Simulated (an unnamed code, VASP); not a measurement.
**One calculation of PbO, two programs**

INCAR

```
SYSTEM = PbO
PREC = Accurate
ENCUT = 520
EDIFF = 1E-7
ISMEAR = 0
SIGMA = 0.02
LREAL = .FALSE.
LASPH = .TRUE.
NELM = 60
ALGO = Normal
ISIF = 2
LWAVE = .FALSE.
LCHARG = .FALSE.
LDIPOL = .TRUE.
IDIPOL = 3
DIPOL = 0.5 0.5 0.500
GGA = PE
IVDW = 12
NBANDS = 28
```

KPOINTS

```
regular mesh
0
G
  6 6 1
  0 0 0
```

Contents of POSCAR:

```
PbO
1.0
    4.3330000000      0.0000000000      0.0000000000
    0.0000000000      4.3330000000      0.0000000000
    0.0000000000      0.0000000000     30.7493267952
Pb O
2 2
Direct
    0.5000000000      0.0000000000      0.4566657180
    0.0000000000      0.5000000000      0.5433342820
    0.0000000000      0.0000000000      0.5000000000
    0.5000000000      0.5000000000      0.5000000000
```

Input for the unnamed code:

```yaml
crystal:
  lattice:
    - [4.333, 0.0, 0.0]
    - [0.0, 4.333, 0.0]
    - [0.0, 0.0, 30.7493267952]
  atoms:
    - { symbol: Pb, position: [0.5, 0.0, 0.456665718] }
    - { symbol: O, position: [0.0, 0.0, 0.5] }
    - { symbol: O, position: [0.5, 0.5, 0.5] }
    - { symbol: Pb, position: [0.0, 0.5, 0.543334282] }
  periodic: [true, true, false]
basis:
  ecutwfc: 420
kpoints:
  mp_grid: { grid: [6, 6, 1] }
hamiltonian:
  xc: pbe
  dispersion: d3bj
scf:
  occupations: { method: gaussian, width: 0.02 }
output:
  forces: true
  stress: true
  eigenvalues: true
  write_density: true
  write_potential: true
  elf: true
  volumetric_format: npy
```

Alike in both runs: task single point; functional PBE; dispersion D3(BJ); k mesh 6 × 6 × 1; occupations gaussian, width 0.02 eV; no spin polarisation.

```csv
,VASP,unnamed code
version,VASP 6.6.1,unnamed code
potentials or method,"VASP PAW PBE potentials, release 64 (Pb_d, O)","scalar-relativistic, plane waves, PAW"
plane-wave cutoff (eV),520,420
valence electrons in the cell,40,40
```

|  | VASP | unnamed code | unnamed code less VASP |
| --- | --- | --- | --- |
| gap on the k mesh at the Fermi level (eV) | 1.96 | 1.97 | +0.007 |
| least direct gap on the mesh (eV) | 2.12 | 2.13 | +0.006 |
| rms of the force components (eV/Å) | 1.034 | 1.040 | +0.0063 |

The unnamed code's warnings: xc potential rough in thin density.

Neither program's run includes spin-orbit coupling.

Time and hardware:

|  | unnamed code | VASP |
| --- | --- | --- |
| wall time | 9.1 s | not given |
| run on | 1 thread | 1 core |
| processor | Intel Xeon Platinum 8375C (Ice Lake) | Intel Xeon Platinum 8559C (Emerald Rapids) |
| launch command | `dft run input.yaml --threads 1 --pin off --max-ram 3072MiB --backend cpu --events-out ev --progress --plain --runs-dir out` | `mpirun -np 1 vasp_std > vasp.out` |

Each run was timed once on a shared host, so it is rough. A time includes anything else that the run computed. The unnamed code was a development build.
